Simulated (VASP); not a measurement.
# Si in VASP: single point with PBE+D3(BJ)

Aim: the single point of Si with PBE+D3(BJ).

All numbers are computed with VASP 6.6.1; they aren't measurements. Logs are shortened: lines on timing, memory, paths and dates and some standing lists are left out, and cuts for length are marked.

## 1. The cell of the first run

The cell holds a slab with vacuum, 4 atoms: a = 3.847 Å, b = 3.847 Å, c = 18.445 Å, α = 90.00°, β = 90.00°, γ = 120.00°.

## 2. Single point, PBE+D3(BJ)

INCAR reads:

```
  PREC = Accurate
  ENCUT = 400
  EDIFF = 1E-6
  ISMEAR = 0
  SIGMA = 0.1
  LREAL = F
  LASPH = T
  NELM = 120
  ALGO = Normal
  ISIF = 2
  LWAVE = F
  LCHARG = T
  LDIPOL = T
  IDIPOL = 3
  DIPOL = 0.5 0.5 0.385
  GGA = PE
  IVDW = 12
  LELF = T
  LVHAR = T
  LVACPOTAV = T
  NBANDS = 16
  GGA_COMPAT = F
  NELMDL = -8
```

KPOINTS reads:

```
regular mesh
0
Gamma
  9 9 1
```

POSCAR reads:

```
Si
1.0
    3.8472023583      0.0000000000      0.0000000000
   -1.9236011792      3.3317749758      0.0000000000
    0.0000000000      0.0000000000     18.4446971468
Si
4
Direct
    0.3333333333      0.6666666667      0.2695814702
    0.6666666667      0.3333333333      0.2439725610
    0.5000000000      1.3333333333      0.5256089091
    0.8333333333      1.0000000000      0.5000000000
```

Potentials or basis: VASP PAW PBE potentials, release 64 (Si).

On the command line:

```bash
$ cat potpaw_PBE.64/Si/POTCAR > POTCAR
$ mpirun -np 1 vasp_std > vasp.out
```

OUTCAR:

```text
PREC = Accurate
   ENCUT = 400
   EDIFF = 1E-6
   ISMEAR = 0
   LREAL = F
   LASPH = T
   NELM = 120
   ISIF = 2
   GGA = PE
   IVDW = 12
   NELMDL = -8
 IVDW          = 12

 ion  position               nearest neighbor table
   1  0.333  0.667  0.270-   2 2.27   2 2.27   2 2.27
   2  0.667  0.333  0.244-   1 2.27   1 2.27   1 2.27
   3  0.500  0.333  0.526-   4 2.27   4 2.27   4 2.27
   4  0.833  0.000  0.500-   3 2.27   3 2.27   3 2.27

  LATTYP: Found a hexagonal cell.
 ALAT       =     3.8472023583
 C/A-ratio  =     4.7943142650

  Lattice vectors:

 A1 = (   3.8472023583,   0.0000000000,   0.0000000000)
 A2 = (  -1.9236011792,   3.3317749758,   0.0000000000)
 A3 = (   0.0000000000,   0.0000000000,  18.4446971468)

Analysis of symmetry for initial positions (statically):
=====================================================================
 Subroutine PRICEL returns:
 Original cell was already a primitive cell.

 Routine SETGRP: Setting up the symmetry group for a
 hexagonal supercell.

 Subroutine GETGRP returns: Found  2 space group operations
 (whereof  1 operations were pure point group operations)
 out of a pool of 24 trial point group operations.

The static configuration has the point symmetry C_1 .
 The point group associated with its full space group is S_2 .

Analysis of symmetry for dynamics (positions and initial velocities):
=====================================================================
 Subroutine PRICEL returns:
 Original cell was already a primitive cell.

 Routine SETGRP: Setting up the symmetry group for a
 hexagonal supercell.

 Subroutine GETGRP returns: Found  2 space group operations
 (whereof  1 operations were pure point group operations)
 out of a pool of 24 trial point group operations.

The dynamic configuration has the point symmetry C_1 .
 The point group associated with its full space group is S_2 .

 Subroutine INISYM returns: Found  2 space group operations
 (whereof  1 operations are pure point group operations),
 and found     1 'primitive' translations

----------------------------------------------------------------------------------------

                                     Primitive cell

  volume of cell :     236.4244

  direct lattice vectors                    reciprocal lattice vectors
     3.847202358  0.000000000  0.000000000     0.259929140  0.150070159  0.000000000
    -1.923601179  3.331774976  0.000000000     0.000000000  0.300140318  0.000000000
     0.000000000  0.000000000 18.444697147     0.000000000  0.000000000  0.054216125

  length of vectors
     3.847202358  3.847202358 18.444697147     0.300140318  0.300140318  0.054216125

  position of ions in fractional coordinates (direct lattice)
     0.333333333  0.666666667  0.269581470
     0.666666667  0.333333333  0.243972561
     0.500000000  0.333333333  0.525608909
     0.833333333  0.000000000  0.500000000

  ion indices of the primitive-cell ions
   primitive index   ion index
                 1           1
                 2           2
                 3           3
                 4           4

----------------------------------------------------------------------------------------

 KPOINTS: regular mesh

Automatic generation of k-mesh.
 Grid dimensions read from file:
 generate k-points for:    9    9    1

 Generating k-lattice:

  Cartesian coordinates                     Fractional coordinates (reciprocal lattice)
     0.028881016  0.016674462  0.000000000     0.111111111 -0.000000000  0.000000000
     0.000000000  0.033348924  0.000000000     0.000000000  0.111111111  0.000000000
     0.000000000  0.000000000  0.054216125     0.000000000  0.000000000  1.000000000

  Length of vectors
     0.033348924  0.033348924  0.054216125

  Shift w.r.t. Gamma in fractional coordinates (k-lattice)
     0.000000000  0.000000000  0.000000000

 Subroutine IBZKPT returns following result:
 ===========================================

 Found     41 irreducible k-points:

 Following reciprocal coordinates:
            Coordinates               Weight
  0.000000  0.000000  0.000000      1.000000
  0.111111  0.000000  0.000000      2.000000
  0.000000  0.111111  0.000000      2.000000
 -0.111111  0.111111  0.000000      2.000000
  0.222222 -0.000000  0.000000      2.000000
  0.000000  0.222222  0.000000      2.000000
[... 16 lines left out ...]
  0.333333  0.111111  0.000000      2.000000
 -0.111111  0.444444  0.000000      2.000000
 [... further k-points ...]
   k-points           NKPTS =     41   k-points in BZ     NKDIM =     41   number of bands    NBANDS=     16
   number of dos      NEDOS =    301   number of ions     NIONS =      4
   total plane-waves  NPLWV =  94080
   dimension x,y,z NGX =    28 NGY =   28 NGZ =  120
   dimension x,y,z NGXF=    56 NGYF=   56 NGZF=  240
   ions per type =               4
   NGX,Y,Z   is equivalent  to a cutoff of  12.10, 12.10, 10.82 a.u.
   NGXF,Y,Z  is equivalent  to a cutoff of  24.20, 24.20, 21.63 a.u.
 SYSTEM =  unknown system
   PREC   = accura    normal or accurate (medium, high low for compatibility)
   ISTART =      0    job   : 0-new  1-cont  2-samecut
   ICHARG =      2    charge: 1-file 2-atom 10-const
   ISPIN  =      1    spin polarized calculation?
   LNONCOLLINEAR =      F non collinear calculations
   LSORBIT =      F    spin-orbit coupling
   LASPH  =      T    aspherical Exc in radial PAW
   ENCUT  =  400.0 eV  29.40 Ry    5.42 a.u.   6.27  6.27 30.08*2*pi/ulx,y,z
   NELM   =    120;   NELMIN=  2; NELMDL= -8     # of ELM steps
   EDIFF  = 0.1E-05   stopping-criterion for ELM
   LREAL  =      F    real-space projection
   EDIFFG = 0.1E-04   stopping-criterion for IOM
   NSW    =      0    number of steps for IOM
   IBRION =     -1    ionic relax: 0-MD 1-quasi-New 2-CG
   NFREE  =      0    steps in history (QN), initial steepest desc. (CG)
   ISIF   =      2    stress and relaxation
   ISYM   =      2    0-nonsym 1-usesym 2-fastsym
   POTIM  = 0.5000    time-step for ionic-motion
   TEBEG  =    0.0;   TEEND  =   0.0 temperature during run
   PSTRESS=    0.0 pullay stress
   NELECT =      16.0000    total number of electrons
   NUPDOWN=      -1.0000    fix difference up-down
   EMIN   =  10.00;   EMAX   =-10.00  energy-range for DOS
   EFERMI =   0.00;   METHOD = LEGACY
   ISMEAR =     0;   SIGMA  =   0.10  broadening in eV -4-tet -1-fermi 0-gaus
   EFERMI_NEDOS =   21; number of points for ismear=-14 and -15
   IALGO  =     38    algorithm
   IMIX   =      4    mixing-type and parameters
     AMIX     =   0.40;   BMIX     =  1.00
     AMIX_MAG =   1.60;   BMIX_MAG =  1.00
  volume/ion in A,a.u.               =      59.11       398.87
  Fermi-wavevector in a.u.,A,eV,Ry     =   0.667141  1.260713  6.055636  0.445077
  Thomas-Fermi vector in A             =   1.741657
   LORBIT       =      0    0 simple, 1 ext, 2 COOP (PROOUT), +10 PAW based schemes
   GGA     = PE    functional components
   LHFCALC =     F    Hartree Fock is set to
   AEXX    =    0.0000 exact exchange contribution
   IVDW    =    12    specifies the selected vdW correction
   LEPSILON=     F    determine dielectric tensor
   LRPA    =     F    only Hartree local field effects (RPA)
 non-spin polarized calculation
 Gauss-broadening in eV      SIGMA  =   0.10
  energy-cutoff  :      400.00
  volume of cell :      236.42
 maximum number of plane-waves:      4311
 NGX is ok and might be reduce to    28

 dipolmoment           0.000000      0.000000      0.000129 electrons x Angstroem

 number of electron      16.0000000 magnetization

 dipolmoment           0.000000      0.000000     -0.000001 electrons x Angstroem

 Free energy of the ion-electron system (eV)
  ---------------------------------------------------
  ext. energy  EPLUGINS =         0.00000000
  ---------------------------------------------------
  free energy    TOTEN  =       -19.15133357 eV

  energy without entropy =      -19.15021010  energy(sigma->0) =      -19.15077184

 E-fermi :  -1.0056     XC(G=0):  -4.2642

 val. band max:       -1.1046038701   @ k =   0.3333   0.3333   0.0000
 cond. band min:      -0.9074076104   @ k =   0.3333   0.3333   0.0000
 fundamental gap:      0.1971962596
 Fermi energy:        -1.0055601734

 k-point     1 :       0.0000    0.0000    0.0000
  band No.  band energies     occupation
      1     -12.1237      2.00000
      2     -12.0667      2.00000
      3      -4.4951      2.00000
      4      -3.8962      2.00000
      5      -2.1859      2.00000
      6      -2.1820      2.00000
[... 8 lines left out ...]
     15       2.0759      0.00000
     16       2.3982      0.00000

 k-point     2 :       0.1111    0.0000    0.0000
  band No.  band energies     occupation
      1     -11.9779      2.00000
      2     -11.9214      2.00000
      3      -4.3870      2.00000
      4      -3.8415      2.00000
      5      -3.1483      2.00000
      6      -3.1061      2.00000
[... 8 lines left out ...]
     15       2.5575      0.00000
     16       2.6018      0.00000

 k-point     3 :       0.0000    0.1111    0.0000
  band No.  band energies     occupation
      1     -11.9779      2.00000
      2     -11.9214      2.00000
      3      -4.3881      2.00000
      4      -3.8392      2.00000
      5      -3.1568      2.00000
      6      -3.0976      2.00000
[... 8 lines left out ...]
     15       2.5688      0.00000
     16       2.5954      0.00000

 k-point     4 :      -0.1111    0.1111    0.0000
  band No.  band energies     occupation
      1     -11.9779      2.00000
      2     -11.9214      2.00000
      3      -4.3898      2.00000
      4      -3.8362      2.00000
      5      -3.1611      2.00000
      6      -3.0939      2.00000
[... 8 lines left out ...]
     15       2.5658      0.00000
     16       2.5956      0.00000

 k-point     5 :       0.2222   -0.0000    0.0000
  band No.  band energies     occupation
      1     -11.5467      2.00000
      2     -11.4914      2.00000
      3      -5.0217      2.00000
      4      -4.9934      2.00000
      5      -3.8109      2.00000
      6      -3.2549      2.00000
[... 8 lines left out ...]
     15       3.8501      0.00000
     16       3.8962      0.00000

 k-point     6 :       0.0000    0.2222    0.0000
  band No.  band energies     occupation
      1     -11.5466      2.00000
      2     -11.4916      2.00000
      3      -5.0368      2.00000
      4      -4.9779      2.00000
      5      -3.8079      2.00000
      6      -3.2574      2.00000
[... 8 lines left out ...]
     15       3.8604      0.00000
     16       3.8895      0.00000
[... 267 lines left out ...]
 k-point    21 :       0.1111    0.2222    0.0000
  band No.  band energies     occupation
      1     -11.1249      2.00000
      2     -11.0717      2.00000
      3      -5.9516      2.00000
      4      -5.9193      2.00000
      5      -3.6461      2.00000
      6      -3.6216      2.00000
[... 8 lines left out ...]
     15       3.6489      0.00000
     16       4.0734      0.00000

 k-point    22 :       0.3333   -0.1111    0.0000
  band No.  band energies     occupation
      1     -11.1252      2.00000
      2     -11.0714      2.00000
      3      -5.9482      2.00000
      4      -5.9225      2.00000
      5      -3.6536      2.00000
      6      -3.6194      2.00000
[... 8 lines left out ...]
     15       3.6543      0.00000
     16       4.0349      0.00000

 k-point    23 :       0.3333    0.1111    0.0000
  band No.  band energies     occupation
      1     -10.3406      2.00000
      2     -10.2912      2.00000
      3      -7.3808      2.00000
      4      -7.3423      2.00000
      5      -4.0766      2.00000
      6      -4.0435      2.00000
[... 8 lines left out ...]
     15       4.6899      0.00000
     16       5.0311      0.00000

 k-point    24 :      -0.1111    0.4444    0.0000
  band No.  band energies     occupation
      1     -10.3393      2.00000
      2     -10.2931      2.00000
      3      -7.3847      2.00000
      4      -7.3371      2.00000
      5      -4.0776      2.00000
      6      -4.0440      2.00000
[... 8 lines left out ...]
     15       4.6677      0.00000
     16       5.0615      0.00000

 [... further k-points ...]

------------------------ aborting loop because EDIFF is reached ----------------------------------------

 Edisp (eV)   -0.92903

 E8    (eV) :    -0.3934

  FORCE on cell =-STRESS in cart. coord.  units (eV):
  Direction    XX          YY          ZZ          XY          YZ          ZX
  --------------------------------------------------------------------------------------
  -------------------------------------------------------------------------------------
  Total      -0.13868    -0.12981    -0.73538    -0.02577    -0.02228    -0.03490
  in kB      -0.93980    -0.87969    -4.98345    -0.17464    -0.15096    -0.23653
  external pressure =       -2.27 kB  Pullay stress =        0.00 kB

 VOLUME and BASIS-vectors are now :
 -----------------------------------------------------------------------------
  energy-cutoff  :      400.00
  volume of cell :      236.42
      direct lattice vectors                 reciprocal lattice vectors
     3.847202358  0.000000000  0.000000000     0.259929140  0.150070159  0.000000000
    -1.923601179  3.331774976  0.000000000     0.000000000  0.300140318  0.000000000
     0.000000000  0.000000000 18.444697147     0.000000000  0.000000000  0.054216125

 POSITION                                       TOTAL-FORCE (eV/Angst)
 -----------------------------------------------------------------------------------
     -0.00000      2.22118      4.97235         0.012099      0.004131      0.106602
      1.92360      1.11059      4.50000        -0.003147      0.000893      0.049708
      1.28240      1.11059      9.69470         0.003147     -0.000893     -0.049708
      3.20600      0.00000      9.22235        -0.012099     -0.004131     -0.106602
 -----------------------------------------------------------------------------------
    total drift:                                0.000001      0.000001     -0.000001

  FREE ENERGIE OF THE ION-ELECTRON SYSTEM (eV)
  ---------------------------------------------------
  free  energy   TOTEN  =       -20.0803606855 eV

  energy  without entropy=      -20.0792372191  energy(sigma->0) =      -20.07979895

 vacuum level on the upper side and lower side of the slab         3.605         3.605
```

It took 3.2 min on 1 thread of Intel Xeon (Emerald Rapids), shared host; peak memory 0.32 GiB.

What came out:

```yaml
Free_energy: -20.0804 eV
Largest_force: 0.107 eV/Å
Band_gap_on_the_k_mesh: 0.20 eV
Dispersion_energy_per_atom: -0.232 eV
```

Forces in eV/Å, atoms in the order of the input:
```
Si   0.012  0.004  0.107
Si  -0.003  0.001  0.050
Si   0.003 -0.001 -0.050
Si  -0.012 -0.004 -0.107
```
